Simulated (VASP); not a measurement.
# Li (P6_3/mmc) in VASP: a series of runs

The runs below take Li through single point, with LDA.

All numbers are computed with VASP 6.6.1; they aren't measurements. Logs are shortened: lines on timing, memory, paths and dates and some standing lists are left out, and cuts for length are marked.

## 1. The cell of the first run

Symmetry: P6_3/mmc, No. 194, hexagonal system. Conventional cell: a = 2.384 Å, b = 2.384 Å, c = 6.452 Å, α = 90.00°, β = 90.00°, γ = 120.00°. Li (site symmetry -3m) has 12 Li at 2.12 to 2.38 Å within 2.8 Å. Li (site symmetry -6m2) has 12 Li at 2.12 to 2.38 Å within 2.8 Å.

This isn't the form of Li at room conditions, which is bcc.

## 2. Single point, LDA

File INCAR:

```
SYSTEM = Li
PREC = Accurate
ENCUT = 750
EDIFF = 1E-6
ISMEAR = -1
SIGMA = 0.1
LREAL = .False.
LASPH = .True.
NELM = 120
ALGO = Normal
ISIF = 2
LWAVE = .False.
LCHARG = .False.
NBANDS = 14
GGA_COMPAT = .False.
```

File KPOINTS:

```
Automatic mesh
0
Gamma
  12 12 8
  0 0 0
```

File POSCAR:

```
Li
1.0
    2.3835510493      0.0000000000      0.0000000000
   -1.1917755247      2.0642157599      0.0000000000
    0.0000000000      0.0000000000      6.4523126345
Li
4
Direct
    0.0000000000      0.0000000000      0.0000000000
    0.0000000000      0.0000000000      0.5000000000
    0.3333333333      0.6666666667      0.2500000000
    0.6666666667      0.3333333333      0.7500000000
```

Potentials or basis: VASP PAW LDA potentials, release 64 (Li_sv).

Run with:

```console
$ cat potpaw_LDA.64/Li_sv/POTCAR > POTCAR
$ mpirun -np 1 vasp_std > vasp.out
```

OUTCAR:

```text
SYSTEM = Li
   PREC = Accurate
   ENCUT = 750
   EDIFF = 1E-6
   ISMEAR = -1
   LREAL = .False.
   LASPH = .True.
   NELM = 120
   ISIF = 2

 ion  position               nearest neighbor table
   1  0.000  0.000  0.000-   3 2.12   4 2.12   4 2.12   3 2.12   4 2.12   3 2.12
   2  0.000  0.000  0.500-   3 2.12   4 2.12   4 2.12   3 2.12   4 2.12   3 2.12
   3  0.333  0.667  0.250-   1 2.12   2 2.12   1 2.12   2 2.12   1 2.12   2 2.12
   4  0.667  0.333  0.750-   1 2.12   2 2.12   1 2.12   2 2.12   1 2.12   2 2.12

  LATTYP: Found a hexagonal cell.
 ALAT       =     2.3835510493
 C/A-ratio  =     2.7070167582

  Lattice vectors:

 A1 = (   2.3835510493,   0.0000000000,   0.0000000000)
 A2 = (  -1.1917755247,   2.0642157599,   0.0000000000)
 A3 = (   0.0000000000,   0.0000000000,   6.4523126345)

Analysis of symmetry for initial positions (statically):
=====================================================================
 Subroutine PRICEL returns:
 Original cell was already a primitive cell.

 Routine SETGRP: Setting up the symmetry group for a
 hexagonal supercell.

 Subroutine GETGRP returns: Found 24 space group operations
 (whereof 12 operations were pure point group operations)
 out of a pool of 24 trial point group operations.

The static configuration has the point symmetry D_3d.
 The point group associated with its full space group is D_6h.

Analysis of symmetry for dynamics (positions and initial velocities):
=====================================================================
 Subroutine PRICEL returns:
 Original cell was already a primitive cell.

 Routine SETGRP: Setting up the symmetry group for a
 hexagonal supercell.

 Subroutine GETGRP returns: Found 24 space group operations
 (whereof 12 operations were pure point group operations)
 out of a pool of 24 trial point group operations.

The dynamic configuration has the point symmetry D_3d.
 The point group associated with its full space group is D_6h.

 Subroutine INISYM returns: Found 24 space group operations
 (whereof 12 operations are pure point group operations),
 and found     1 'primitive' translations

----------------------------------------------------------------------------------------

                                     Primitive cell

  volume of cell :      31.7464

  direct lattice vectors                    reciprocal lattice vectors
     2.383551049  0.000000000  0.000000000     0.419542095  0.242222741  0.000000000
    -1.191775525  2.064215760  0.000000000     0.000000000  0.484445483  0.000000000
     0.000000000  0.000000000  6.452312635     0.000000000  0.000000000  0.154983191

  length of vectors
     2.383551049  2.383551049  6.452312635     0.484445483  0.484445483  0.154983191

  position of ions in fractional coordinates (direct lattice)
     0.000000000  0.000000000  0.000000000
     0.000000000  0.000000000  0.500000000
     0.333333333  0.666666667  0.250000000
     0.666666667  0.333333333  0.750000000

  ion indices of the primitive-cell ions
   primitive index   ion index
                 1           1
                 2           2
                 3           3
                 4           4

----------------------------------------------------------------------------------------

 KPOINTS: Automatic mesh

Automatic generation of k-mesh.
 Grid dimensions read from file:
 generate k-points for:   12   12    8

 Generating k-lattice:

  Cartesian coordinates                     Fractional coordinates (reciprocal lattice)
     0.034961841  0.020185228  0.000000000     0.083333333  0.000000000  0.000000000
     0.000000000  0.040370457  0.000000000     0.000000000  0.083333333  0.000000000
     0.000000000  0.000000000  0.019372899     0.000000000  0.000000000  0.125000000

  Length of vectors
     0.040370457  0.040370457  0.019372899

  Shift w.r.t. Gamma in fractional coordinates (k-lattice)
     0.000000000  0.000000000  0.000000000

 Subroutine IBZKPT returns following result:
 ===========================================

 Found     95 irreducible k-points:

 Following reciprocal coordinates:
            Coordinates               Weight
  0.000000  0.000000  0.000000      1.000000
  0.083333 -0.000000  0.000000      6.000000
  0.166667 -0.000000  0.000000      6.000000
  0.250000 -0.000000  0.000000      6.000000
  0.333333 -0.000000  0.000000      6.000000
  0.416667 -0.000000  0.000000      6.000000
[... 16 lines left out ...]
  0.250000 -0.000000  0.125000     12.000000
  0.333333 -0.000000  0.125000     12.000000
 [... further k-points ...]
   k-points           NKPTS =     95   k-points in BZ     NKDIM =     95   number of bands    NBANDS=     14
   number of dos      NEDOS =    301   number of ions     NIONS =      4
   total plane-waves  NPLWV =  34560
   dimension x,y,z NGX =    24 NGY =   24 NGZ =   60
   dimension x,y,z NGXF=    48 NGYF=   48 NGZF=  120
   ions per type =               4
   NGX,Y,Z   is equivalent  to a cutoff of  16.74, 16.74, 15.46 a.u.
   NGXF,Y,Z  is equivalent  to a cutoff of  33.48, 33.48, 30.92 a.u.
 SYSTEM =  Li
   PREC   = accura    normal or accurate (medium, high low for compatibility)
   ISTART =      0    job   : 0-new  1-cont  2-samecut
   ICHARG =      2    charge: 1-file 2-atom 10-const
   ISPIN  =      1    spin polarized calculation?
   LNONCOLLINEAR =      F non collinear calculations
   LSORBIT =      F    spin-orbit coupling
   LASPH  =      T    aspherical Exc in radial PAW
   ENCUT  =  750.0 eV  55.12 Ry    7.42 a.u.   5.32  5.32 14.41*2*pi/ulx,y,z
   NELM   =    120;   NELMIN=  2; NELMDL= -5     # of ELM steps
   EDIFF  = 0.1E-05   stopping-criterion for ELM
   LREAL  =      F    real-space projection
   EDIFFG = 0.1E-04   stopping-criterion for IOM
   NSW    =      0    number of steps for IOM
   IBRION =     -1    ionic relax: 0-MD 1-quasi-New 2-CG
   NFREE  =      0    steps in history (QN), initial steepest desc. (CG)
   ISIF   =      2    stress and relaxation
   ISYM   =      2    0-nonsym 1-usesym 2-fastsym
   POTIM  = 0.5000    time-step for ionic-motion
   TEBEG  =    0.0;   TEEND  =   0.0 temperature during run
   PSTRESS=    0.0 pullay stress
   NELECT =      12.0000    total number of electrons
   NUPDOWN=      -1.0000    fix difference up-down
   EMIN   =  10.00;   EMAX   =-10.00  energy-range for DOS
   EFERMI =   0.00;   METHOD = LEGACY
   ISMEAR =    -1;   SIGMA  =   0.10  broadening in eV -4-tet -1-fermi 0-gaus
   EFERMI_NEDOS =   21; number of points for ismear=-14 and -15
   IALGO  =     38    algorithm
   IMIX   =      4    mixing-type and parameters
     AMIX     =   0.40;   BMIX     =  1.00
     AMIX_MAG =   1.60;   BMIX_MAG =  1.00
  volume/ion in A,a.u.               =       7.94        53.56
  Fermi-wavevector in a.u.,A,eV,Ry     =   1.183687  2.236844 19.063330  1.401115
  Thomas-Fermi vector in A             =   2.319917
   LORBIT       =      0    0 simple, 1 ext, 2 COOP (PROOUT), +10 PAW based schemes
   GGA     = CA    functional components
   LHFCALC =     F    Hartree Fock is set to
   AEXX    =    0.0000 exact exchange contribution
   IVDW    =     0    specifies the selected vdW correction
   LEPSILON=     F    determine dielectric tensor
   LRPA    =     F    only Hartree local field effects (RPA)
 non-spin polarized calculation
  energy-cutoff  :      750.00
  volume of cell :       31.75
 maximum number of plane-waves:      1516
 NGX is ok and might be reduce to    24

 number of electron      12.0000008 magnetization

 Free energy of the ion-electron system (eV)
  ---------------------------------------------------
  ext. energy  EPLUGINS =         0.00000000
  ---------------------------------------------------
  free energy    TOTEN  =        -4.18875019 eV

  energy without entropy =       -4.14860208  energy(sigma->0) =       -4.16867614

 E-fermi :   4.6643     XC(G=0):  -9.9929

 val. band max:        4.5969483904   @ k =   0.0000   0.0000   0.5000
 cond. band min:       4.6817807154   @ k =   0.3333   0.2500   0.0000
 fundamental gap:      0.0848323250
 Fermi energy:         4.6642508956

 k-point     1 :       0.0000    0.0000    0.0000
  band No.  band energies     occupation
      1     -40.4620      2.00000
      2     -40.1027      2.00000
      3     -40.0834      2.00000
      4     -39.7207      2.00000
      5       0.9272      2.00000
      6       2.4645      2.00000
      7       2.4767      2.00000
      8       6.3435      0.00000
      9      14.3369      0.00000
     10      24.0544      0.00000
     11      24.0544      0.00000
     12      25.2150      0.00000
     13      25.3154      0.00000
     14      25.3274      0.00000

 k-point     2 :       0.0833   -0.0000    0.0000
  band No.  band energies     occupation
      1     -40.4381      2.00000
      2     -40.0901      2.00000
      3     -40.0707      2.00000
      4     -39.7200      2.00000
      5       1.0030      2.00000
      6       2.5622      2.00000
      7       2.5748      2.00000
      8       6.5824      0.00000
      9      14.0478      0.00000
     10      22.0527      0.00000
     11      22.4948      0.00000
     12      24.1752      0.00000
     13      24.7779      0.00000
     14      25.3298      0.00000
[... 343 lines left out ...]
      1     -40.2667      2.00000
      2     -40.0521      2.00000
      3     -39.9438      2.00000
      4     -39.7307      2.00000
      5       1.6884      2.00000
      6       2.9280      2.00000
      7       3.8596      1.99936
      8       8.1460      0.00000
      9      12.0151      0.00000
     10      16.9381      0.00000
     11      18.2803      0.00000
     12      19.0381      0.00000
     13      19.2488      0.00000
     14      21.6127      0.00000

 k-point    24 :       0.3333   -0.0000    0.1250
  band No.  band energies     occupation
      1     -40.1570      2.00000
      2     -39.9921      2.00000
      3     -39.9084      2.00000
      4     -39.7467      2.00000
      5       2.3108      2.00000
      6       3.5760      1.99996
      7       4.5125      1.64032
      8       8.9820      0.00000
      9      10.7752      0.00000
     10      14.6312      0.00000
     11      15.8732      0.00000
     12      17.8845      0.00000
     13      18.0173      0.00000
     14      20.4872      0.00000

 [... further k-points ...]

------------------------ aborting loop because EDIFF is reached ----------------------------------------

  FORCE on cell =-STRESS in cart. coord.  units (eV):
  Direction    XX          YY          ZZ          XY          YZ          ZX
  --------------------------------------------------------------------------------------
  -------------------------------------------------------------------------------------
  Total       10.7688008     10.7688008     10.7852359     -0.0000000     -0.0000000      0.0000000
  in kB      543.4792600    543.4792600    544.3087062     -0.0000000     -0.0000000      0.0000000
  external PRESSURE =     543.7557421 kB  Pullay stress =       0.0000000 kB

 VOLUME and BASIS-vectors are now :
 -----------------------------------------------------------------------------
  energy-cutoff  :      750.00
  volume of cell :       31.75
      direct lattice vectors                 reciprocal lattice vectors
     2.383551049  0.000000000  0.000000000     0.419542095  0.242222741  0.000000000
    -1.191775525  2.064215760  0.000000000     0.000000000  0.484445483  0.000000000
     0.000000000  0.000000000  6.452312635     0.000000000  0.000000000  0.154983191

 POSITION                                       TOTAL-FORCE (eV/Angst)
 -----------------------------------------------------------------------------------
      0.00000      0.00000      0.00000        -0.000000      0.000000     -0.000000
      0.00000      0.00000      3.22616        -0.000000      0.000000     -0.000000
     -0.00000      1.37614      1.61308         0.000000     -0.000000     -0.000000
      1.19178      0.68807      4.83923        -0.000000     -0.000000      0.000000
 -----------------------------------------------------------------------------------
    total drift:                               -0.000000      0.000000      0.000000

  FREE ENERGIE OF THE ION-ELECTRON SYSTEM (eV)
  ---------------------------------------------------
  free  energy   TOTEN  =        -4.1887501932 eV

  energy  without entropy=       -4.1486020808  energy(sigma->0) =       -4.16867614
```

Wall time 50 s (1 thread of Intel Xeon 8481C, shared host); peak memory 0.17 GiB.

Results:

- Free energy: -4.1888 eV
- Pressure: 54.4 GPa
- Band gap on the k mesh: zero (bands 6 and 7 overlap by 3.46 eV)

Caveat: the cell stands under pressure.

(Continued in part 2 of 2.)

The gap in the log of VASP goes by the Fermi energy; the results here count the filled bands.